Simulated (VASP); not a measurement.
Wanted: the native input for a VASP 6.6.1 run.

* Task: single point
* Functional: PBE
* Dispersion: D3(BJ)
* Potentials or basis: VASP PAW PBE potentials, release 64 (C, O)
* Cutoff: 520 eV
* k mesh: 5 × 8 × 1
* Occupations: gaussian, width 0.05 eV
* Spin: no spin polarisation
* Dipole correction: yes
* Further INCAR settings: LREAL = Auto; ALGO = Normal; EDIFF = 1e-06; NBANDS = 62

The structure of C21O lies in POSCAR:

```
C21O
1.0
    5.0304222913      0.0000000000      0.0000000000
    0.0000000000      3.5570457144      0.0000000000
    0.0000000000      0.0000000000     23.4251415636
C O
21 1
Direct
    0.2500000000      0.0000000000      0.1707567055
    0.7500000000      0.0000000000      0.1707567055
    0.0000000000      0.2500000000      0.1707567055
    0.5000000000      0.2500000000      0.1707567055
    0.0000000000      0.5000000000      0.2244428517
    0.5000000000      0.5000000000      0.2244428517
    0.2500000000      0.7500000000      0.2244428517
    0.7500000000      0.7500000000      0.2244428517
    0.2500000000      0.0023818349      0.2779881475
    0.7500000000      0.0023818349      0.2779881475
    0.0000000000      0.2476181651      0.2779881475
    0.5000000000      0.2476181651      0.2779881475
    0.0000000000      0.5094747643      0.3331640773
    0.5000000000      0.5094747643      0.3331640773
    0.2500000000      0.7405252357      0.3331640773
    0.7500000000      0.7405252357      0.3331640773
    0.2500000000      0.0286707462      0.3788724836
    0.7500000000      0.0286707462      0.3788724836
    0.0000000000      0.2213292538      0.3788724836
    0.5000000000      0.2213292538      0.3788724836
    0.5000000000      0.0286707462      0.5731082362
    0.5000000000      0.0286707462      0.5240156833
```

One way to write it, as run:

INCAR

```
  PREC = Accurate
  ENCUT = 520
  EDIFF = 1E-6
  ISMEAR = 0
  SIGMA = 0.05
  LREAL = Auto
  LASPH = T
  NELM = 100
  ALGO = Normal
  ISIF = 2
  LWAVE = F
  LCHARG = F
  LDIPOL = T
  IDIPOL = 3
  DIPOL = 0.5 0.5 0.302
  GGA = PE
  IVDW = 12
  NBANDS = 62
```

KPOINTS

```
regular mesh
0
Gamma
  5 8 1
```

Potentials or basis: VASP PAW PBE potentials, release 64 (C, O).

The run is started by

```bash
$ cat potpaw_PBE.64/C/POTCAR potpaw_PBE.64/O/POTCAR > POTCAR
$ mpirun -np 1 vasp_std > vasp.out
```

Results of the run:

```yaml
Largest_force: 4.363 eV/Å
Band_gap_on_the_k_mesh: zero (bands 45 and 46 overlap by 0.03 eV)
Dispersion_energy_per_atom: -0.141 eV
```

Run time: 26 min on 1 thread of AMD EPYC 7R13, on a shared host, peak memory 0.6 GiB.
